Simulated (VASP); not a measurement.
Input of a VASP 6.6.1 run:

INCAR

```
SYSTEM = LiIrClF5
PREC = Accurate
ENCUT = 520
EDIFF = 1E-6
ISMEAR = 1
SIGMA = 0.15
LREAL = .False.
LASPH = .True.
NELM = 100
ALGO = Normal
ISIF = 2
LWAVE = .False.
LCHARG = .False.
GGA = CA
NBANDS = 37
```

Contents of KPOINTS:

```
Automatic mesh
0
Gamma
  3 4 3
  0 0 0
```

The input POSCAR:

```
LiIrClF5
1.0
    2.6452650000      4.6999110000      0.0230110000
   -2.7200820000      4.7431060000      0.0217680000
   -2.6940280000      1.6186300000      4.8296860000
Li Ir F Cl
1 1 5 1
Direct
    0.3732936104      0.1163151863      0.2823918971
    0.0023496671      0.9920463173      0.0155600318
    0.2465114896      0.0693822213      0.8256721476
    0.6786735696      0.4303113223      0.7780570053
    0.7758301582      0.8687420623      0.2471476603
    0.3675695501      0.5737252753      0.2962178090
    0.0615244965      0.1648833828      0.1904999783
    0.9272648366      0.8511113034      0.7685954569
```

Potentials or basis: VASP PAW LDA potentials, release 64 (Li_sv, Ir, F, Cl).

Command:

```sh
$ cat potpaw_LDA.64/Li_sv/POTCAR potpaw_LDA.64/Ir/POTCAR potpaw_LDA.64/F/POTCAR potpaw_LDA.64/Cl/POTCAR > POTCAR
$ mpirun -np 1 vasp_std > vasp.out
```

Q: Estimate the largest force.

A: 4.761 eV/Å.

Forces on the atoms (eV/Å):
```
Li   0.863  1.537  0.608
Ir   0.475 -2.329  2.662
F    1.709  3.150 -2.075
F   -1.865 -0.051 -1.473
F   -1.046 -0.392  0.344
F    0.336 -0.867 -0.151
F   -2.598  2.587  2.305
Cl   2.126 -3.635 -2.220
```

Caveat: the k points lie up to 0.47 Å⁻¹ apart.

Run time: the LDA single point behind this (8 atoms in its input) needed 86 s (wall time) on one MPI rank of Intel Xeon 6975P-C (Granite Rapids). The host was shared with other jobs, which can slow a run.
